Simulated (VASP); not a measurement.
# CaF2 (Fluorite) (Fm-3m) in VASP: single point with revPBE

Aim: the single point of CaF2 (Fluorite) with revPBE.

Program: VASP 6.6.1. These are calculated values, not measurements. Logs are shortened: lines on timing, memory, paths and dates and some standing lists are left out, and cuts for length are marked.

## Step 1: The cell of the first run

Symmetry: Fm-3m, No. 225, cubic system. Conventional cell: a = 5.462 Å, b = 5.462 Å, c = 5.462 Å, α = 90.00°, β = 90.00°, γ = 90.00°. Within 3.1 Å of Ca (site symmetry m-3m) lie 8 F at 2.37 Å. F (site symmetry -43m) has 4 Ca at 2.37 Å and 6 F at 2.73 Å within 3.1 Å.

## Step 2: Single point, revPBE

The input, INCAR:

```
SYSTEM = CaF2
PREC = Accurate ; ENCUT = 600
EDIFF = 1E-6 ; ISMEAR = -1
SIGMA = 0.05 ; LREAL = .False.
LASPH = .True. ; NELM = 120
ALGO = Normal ; ISIF = 2
LWAVE = .False. ; LCHARG = .False.
GGA = RE ; NBANDS = 19
GGA_COMPAT = .False.
```

The input, KPOINTS:

```
Automatic mesh
0
Gamma
  5 5 5
  0 0 0
```

The input, POSCAR:

```
CaF2
1.0
    0.0000000000      2.7310000000      2.7310000000
    2.7310000000      0.0000000000      2.7310000000
    2.7310000000      2.7310000000      0.0000000000
Ca F
1 2
Direct
    0.0000000000      0.0000000000      0.0000000000
    0.7500000000      0.7500000000      0.7500000000
    0.2500000000      0.2500000000      0.2500000000
```

Potentials or basis: VASP PAW PBE potentials, release 64 (Ca_sv, F).

The run is started by

```console
> cat potpaw_PBE.64/Ca_sv/POTCAR potpaw_PBE.64/F/POTCAR > POTCAR
> mpirun -np 1 vasp_std > vasp.out
```

OUTCAR:

```text
SYSTEM = CaF2
   PREC = Accurate
   ENCUT = 600
   EDIFF = 1E-6
   ISMEAR = -1
   LREAL = .False.
   LASPH = .True.
   NELM = 120
   ISIF = 2
   GGA = RE

 ion  position               nearest neighbor table
   1  0.000  0.000  0.000-   2 2.37   2 2.37   2 2.37   2 2.37   3 2.37   3 2.37   3 2.37   3 2.37

   2  0.750  0.750  0.750-   1 2.37   1 2.37   1 2.37   1 2.37
   3  0.250  0.250  0.250-   1 2.37   1 2.37   1 2.37   1 2.37

  LATTYP: Found a face centered cubic cell.
 ALAT       =     5.4620000000

  Lattice vectors:

 A1 = (   0.0000000000,   2.7310000000,   2.7310000000)
 A2 = (   2.7310000000,   0.0000000000,   2.7310000000)
 A3 = (   2.7310000000,   2.7310000000,   0.0000000000)

Analysis of symmetry for initial positions (statically):
=====================================================================
 Subroutine PRICEL returns:
 Original cell was already a primitive cell.

 Routine SETGRP: Setting up the symmetry group for a
 face centered cubic supercell.

 Subroutine GETGRP returns: Found 48 space group operations
 (whereof 48 operations were pure point group operations)
 out of a pool of 48 trial point group operations.

The static configuration has the point symmetry O_h .

Analysis of symmetry for dynamics (positions and initial velocities):
=====================================================================
 Subroutine PRICEL returns:
 Original cell was already a primitive cell.

 Routine SETGRP: Setting up the symmetry group for a
 face centered cubic supercell.

 Subroutine GETGRP returns: Found 48 space group operations
 (whereof 48 operations were pure point group operations)
 out of a pool of 48 trial point group operations.

The dynamic configuration has the point symmetry O_h .

 Subroutine INISYM returns: Found 48 space group operations
 (whereof 48 operations are pure point group operations),
 and found     1 'primitive' translations

----------------------------------------------------------------------------------------

                                     Primitive cell

  volume of cell :      40.7376

  direct lattice vectors                    reciprocal lattice vectors
     0.000000000  2.731000000  2.731000000    -0.183083120  0.183083120  0.183083120
     2.731000000  0.000000000  2.731000000     0.183083120 -0.183083120  0.183083120
     2.731000000  2.731000000  0.000000000     0.183083120  0.183083120 -0.183083120

  length of vectors
     3.862217239  3.862217239  3.862217239     0.317109265  0.317109265  0.317109265

  position of ions in fractional coordinates (direct lattice)
     0.000000000  0.000000000  0.000000000
     0.750000000  0.750000000  0.750000000
     0.250000000  0.250000000  0.250000000

  ion indices of the primitive-cell ions
   primitive index   ion index
                 1           1
                 2           2
                 3           3

----------------------------------------------------------------------------------------

 KPOINTS: Automatic mesh

Automatic generation of k-mesh.
 Grid dimensions read from file:
 generate k-points for:    5    5    5

 Generating k-lattice:

  Cartesian coordinates                     Fractional coordinates (reciprocal lattice)
    -0.036616624  0.036616624  0.036616624     0.200000000  0.000000000  0.000000000
     0.036616624 -0.036616624  0.036616624     0.000000000  0.200000000  0.000000000
     0.036616624  0.036616624 -0.036616624     0.000000000  0.000000000  0.200000000

  Length of vectors
     0.063421853  0.063421853  0.063421853

  Shift w.r.t. Gamma in fractional coordinates (k-lattice)
     0.000000000  0.000000000  0.000000000

 Subroutine IBZKPT returns following result:
 ===========================================

 Found     10 irreducible k-points:

 Following reciprocal coordinates:
            Coordinates               Weight
  0.000000  0.000000  0.000000      1.000000
  0.200000  0.000000  0.000000      8.000000
  0.400000  0.000000  0.000000      8.000000
  0.200000  0.200000  0.000000      6.000000
  0.400000  0.200000  0.000000     24.000000
 -0.400000  0.200000  0.000000     24.000000
 -0.200000  0.200000  0.000000     12.000000
  0.400000  0.400000  0.000000      6.000000
 -0.400000  0.400000  0.000000     12.000000
 -0.400000  0.400000  0.200000     24.000000
   k-points           NKPTS =     10   k-points in BZ     NKDIM =     10   number of bands    NBANDS=     19
   number of dos      NEDOS =    301   number of ions     NIONS =      3
   total plane-waves  NPLWV =  32768
   dimension x,y,z NGX =    32 NGY =   32 NGZ =   32
   dimension x,y,z NGXF=    64 NGYF=   64 NGZF=   64
   ions per type =               1   2
   NGX,Y,Z   is equivalent  to a cutoff of  13.77, 13.77, 13.77 a.u.
   NGXF,Y,Z  is equivalent  to a cutoff of  27.55, 27.55, 27.55 a.u.
 SYSTEM =  CaF2
   PREC   = accura    normal or accurate (medium, high low for compatibility)
   ISTART =      0    job   : 0-new  1-cont  2-samecut
   ICHARG =      2    charge: 1-file 2-atom 10-const
   ISPIN  =      1    spin polarized calculation?
   LNONCOLLINEAR =      F non collinear calculations
   LSORBIT =      F    spin-orbit coupling
   LASPH  =      T    aspherical Exc in radial PAW
   ENCUT  =  600.0 eV  44.10 Ry    6.64 a.u.   7.71  7.71  7.71*2*pi/ulx,y,z
   NELM   =    120;   NELMIN=  2; NELMDL= -5     # of ELM steps
   EDIFF  = 0.1E-05   stopping-criterion for ELM
   LREAL  =      F    real-space projection
   EDIFFG = 0.1E-04   stopping-criterion for IOM
   NSW    =      0    number of steps for IOM
   IBRION =     -1    ionic relax: 0-MD 1-quasi-New 2-CG
   NFREE  =      0    steps in history (QN), initial steepest desc. (CG)
   ISIF   =      2    stress and relaxation
   ISYM   =      2    0-nonsym 1-usesym 2-fastsym
   POTIM  = 0.5000    time-step for ionic-motion
   TEBEG  =    0.0;   TEEND  =   0.0 temperature during run
   PSTRESS=    0.0 pullay stress
   NELECT =      24.0000    total number of electrons
   NUPDOWN=      -1.0000    fix difference up-down
   EMIN   =  10.00;   EMAX   =-10.00  energy-range for DOS
   EFERMI =   0.00;   METHOD = LEGACY
   ISMEAR =    -1;   SIGMA  =   0.05  broadening in eV -4-tet -1-fermi 0-gaus
   EFERMI_NEDOS =   21; number of points for ismear=-14 and -15
   IALGO  =     38    algorithm
   IMIX   =      4    mixing-type and parameters
     AMIX     =   0.40;   BMIX     =  1.00
     AMIX_MAG =   1.60;   BMIX_MAG =  1.00
  volume/ion in A,a.u.               =      13.58        91.64
  Fermi-wavevector in a.u.,A,eV,Ry     =   1.372398  2.593457 25.626266  1.883477
  Thomas-Fermi vector in A             =   2.498009
   LORBIT       =      0    0 simple, 1 ext, 2 COOP (PROOUT), +10 PAW based schemes
   GGA     = RE    functional components
   LHFCALC =     F    Hartree Fock is set to
   AEXX    =    0.0000 exact exchange contribution
   IVDW    =     0    specifies the selected vdW correction
   LEPSILON=     F    determine dielectric tensor
   LRPA    =     F    only Hartree local field effects (RPA)
 non-spin polarized calculation
  energy-cutoff  :      600.00
  volume of cell :       40.74
 maximum number of plane-waves:      1369
   NGX = 15   NGY = 15   NGZ = 15

 number of electron      23.9999989 magnetization

 Free energy of the ion-electron system (eV)
  ---------------------------------------------------
  ext. energy  EPLUGINS =         0.00000000
  ---------------------------------------------------
  free energy    TOTEN  =       -16.51606041 eV

  energy without entropy =      -16.51606041  energy(sigma->0) =      -16.51606041

 E-fermi :   0.2920     XC(G=0):  -9.2970

 val. band max:       -0.8783328835   @ k =  -0.4000   0.4000   0.0000
 cond. band min:       6.7453226775   @ k =   0.0000   0.0000   0.0000
 fundamental gap:      7.6236555610
 Fermi energy:         0.2919999107

 k-point     1 :       0.0000    0.0000    0.0000
  band No.  band energies     occupation
      1     -36.9735      2.00000
      2     -20.8318      2.00000
      3     -20.0732      2.00000
      4     -17.8659      2.00000
      5     -17.8659      2.00000
      6     -17.8659      2.00000
[... 11 lines left out ...]
     18      10.4132      0.00000
     19      16.4133      0.00000

 k-point     2 :       0.2000    0.0000    0.0000
  band No.  band energies     occupation
      1     -36.9623      2.00000
      2     -20.9118      2.00000
      3     -20.1770      2.00000
      4     -17.8800      2.00000
      5     -17.8800      2.00000
      6     -17.7043      2.00000
[... 11 lines left out ...]
     18      10.3196      0.00000
     19      14.9305      0.00000

 k-point     3 :       0.4000    0.0000    0.0000
  band No.  band energies     occupation
      1     -36.9441      2.00000
      2     -20.9571      2.00000
      3     -20.4329      2.00000
      4     -17.9026      2.00000
      5     -17.9026      2.00000
      6     -17.4291      2.00000
[... 11 lines left out ...]
     18      10.1742      0.00000
     19      13.2820      0.00000

 k-point     4 :       0.2000    0.2000    0.0000
  band No.  band energies     occupation
      1     -36.9586      2.00000
      2     -20.9564      2.00000
      3     -20.1788      2.00000
      4     -17.9008      2.00000
      5     -17.9008      2.00000
      6     -17.6318      2.00000
[... 11 lines left out ...]
     18      10.2663      0.00000
     19      15.8397      0.00000

 k-point     5 :       0.4000    0.2000    0.0000
  band No.  band energies     occupation
      1     -36.9427      2.00000
      2     -21.0003      2.00000
      3     -20.4008      2.00000
      4     -17.9255      2.00000
      5     -17.8406      2.00000
      6     -17.4618      2.00000
[... 11 lines left out ...]
     18      10.7076      0.00000
     19      14.3882      0.00000

 k-point     6 :      -0.4000    0.2000    0.0000
  band No.  band energies     occupation
      1     -36.9366      2.00000
      2     -20.8852      2.00000
      3     -20.6448      2.00000
      4     -17.9201      2.00000
      5     -17.7349      2.00000
      6     -17.4643      2.00000
[... 11 lines left out ...]
     18      11.7136      0.00000
     19      13.5570      0.00000

 k-point     7 :      -0.2000    0.2000    0.0000
  band No.  band energies     occupation
      1     -36.9488      2.00000
      2     -20.9492      2.00000
      3     -20.3729      2.00000
      4     -17.8920      2.00000
      5     -17.7991      2.00000
      6     -17.5938      2.00000
[... 11 lines left out ...]
     18      10.5591      0.00000
     19      14.5866      0.00000

 k-point     8 :       0.4000    0.4000    0.0000
  band No.  band energies     occupation
      1     -36.9344      2.00000
      2     -21.1287      2.00000
      3     -20.3432      2.00000
      4     -17.9570      2.00000
      5     -17.9570      2.00000
      6     -17.2711      2.00000
[... 11 lines left out ...]
     18      11.2589      0.00000
     19      15.8453      0.00000

 k-point     9 :      -0.4000    0.4000    0.0000
  band No.  band energies     occupation
      1     -36.9306      2.00000
      2     -21.0365      2.00000
      3     -20.5451      2.00000
      4     -17.9537      2.00000
      5     -17.8130      2.00000
      6     -17.3198      2.00000
[... 11 lines left out ...]
     18      13.6368      0.00000
     19      13.8140      0.00000

 k-point    10 :      -0.4000    0.4000    0.2000
  band No.  band energies     occupation
      1     -36.9329      2.00000
      2     -20.9304      2.00000
      3     -20.6473      2.00000
      4     -17.9536      2.00000
      5     -17.6732      2.00000
      6     -17.4564      2.00000
[... 11 lines left out ...]
     18      12.4758      0.00000
     19      14.6685      0.00000

------------------------ aborting loop because EDIFF is reached ----------------------------------------

  FORCE on cell =-STRESS in cart. coord.  units (eV):
  Direction    XX          YY          ZZ          XY          YZ          ZX
  --------------------------------------------------------------------------------------
  -------------------------------------------------------------------------------------
  Total        1.4405059      1.4405059      1.4405059      0.0000000      0.0000000     -0.0000000
  in kB       56.6539933     56.6539933     56.6539933      0.0000000      0.0000000     -0.0000000
  external PRESSURE =      56.6539933 kB  Pullay stress =       0.0000000 kB

 VOLUME and BASIS-vectors are now :
 -----------------------------------------------------------------------------
  energy-cutoff  :      600.00
  volume of cell :       40.74
      direct lattice vectors                 reciprocal lattice vectors
     0.000000000  2.731000000  2.731000000    -0.183083120  0.183083120  0.183083120
     2.731000000  0.000000000  2.731000000     0.183083120 -0.183083120  0.183083120
     2.731000000  2.731000000  0.000000000     0.183083120  0.183083120 -0.183083120

 POSITION                                       TOTAL-FORCE (eV/Angst)
 -----------------------------------------------------------------------------------
      0.00000      0.00000      0.00000         0.000000     -0.000000     -0.000000
      4.09650      4.09650      4.09650         0.000000      0.000000      0.000000
      1.36550      1.36550      1.36550        -0.000000     -0.000000     -0.000000
 -----------------------------------------------------------------------------------
    total drift:                                0.000000     -0.000000      0.000000

  FREE ENERGIE OF THE ION-ELECTRON SYSTEM (eV)
  ---------------------------------------------------
  free  energy   TOTEN  =       -16.5160604148 eV

  energy  without entropy=      -16.5160604147  energy(sigma->0) =      -16.51606041
```

It took 14 s on 1 thread of Intel Xeon Platinum 8488C (Sapphire Rapids), shared host; peak memory 0.17 GiB.

Results:

| Item | Value |
| --- | --- |
| Free energy | -16.5161 eV |
| Pressure | 5.7 GPa |
| Band gap on the k mesh | 7.62 eV, indirect (least direct gap 7.82 eV) |

Levels at points of the mesh, in eV from the valence-band top:
```tsv
k point	band 10	band 11	band 12	band 13	band 14	band 15
(0.00, 0.00, 0.00)	-0.19	-0.19	-0.19	7.62	9.29	9.29
```

Caveat: the PAW data sets were made with another functional, which shifts forces and pressure a little. A k mesh can miss the band edges.
